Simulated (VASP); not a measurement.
Runs of VASP 6.6.1 on Au. The structure is that of space group Im-3m (No. 229), or close to it. The cells are those of the table. 

```tsv
cell	gap on the mesh (eV)	pressure (GPa)
a = 2.899 Å, angles 110.3, 107.9, 110.3°, 1 atom	none	-12.6
a = 2.814 Å, angles 107.8, 112.8, 107.8°, 1 atom	none	-0.9
a = 2.856 Å, angles 109.1, 110.3, 109.1°, 1 atom	none	(a)
a = 2.885 Å, angles 109.9, 108.7, 109.9°, 1 atom	none	(c)
a = 2.828 Å, angles 108.3, 111.9, 108.3°, 1 atom	none	(b)
a = 2.842 Å, angles 108.7, 111.1, 108.7°, 1 atom	none	-5.8
a = 2.914 Å, angles 110.7, 107.1, 110.7°, 1 atom	none	-13.9
a = 2.922 Å, angles 110.9, 106.7, 110.9°, 1 atom	none	-14.5
```

Alike in all rows: task single point; level PBEsol; potentials or basis VASP PAW PBE potentials, release 64 (Au); no spin polarisation; k mesh 20 × 20 × 20; cutoff (eV) 520; smearing gaussian 0.15 eV.

Q: Estimate the missing entries.

A: (a) -7.8; (b) -3.5; (c) -11.2.

Caveats: the PAW data sets were made with another functional, which shifts forces and pressure a little; spin-orbit coupling is left out, which moves the levels of the heavy elements; the cell stands under tension (at least some runs).

A k mesh can miss the band edges, and the runs leave out spin-orbit coupling on Au.

A gap of «none» marks levels without a gap at the run's occupations.

Time and hardware: 8 timed runs behind this (PBEsol single point) needed 29 to 42 s of wall time each (median 36 s), on one MPI rank of Intel Xeon 6975P-C (Granite Rapids). Launch command: `mpirun -np 1 vasp_std > vasp.out`. The hosts were shared with other jobs, which can slow a run.
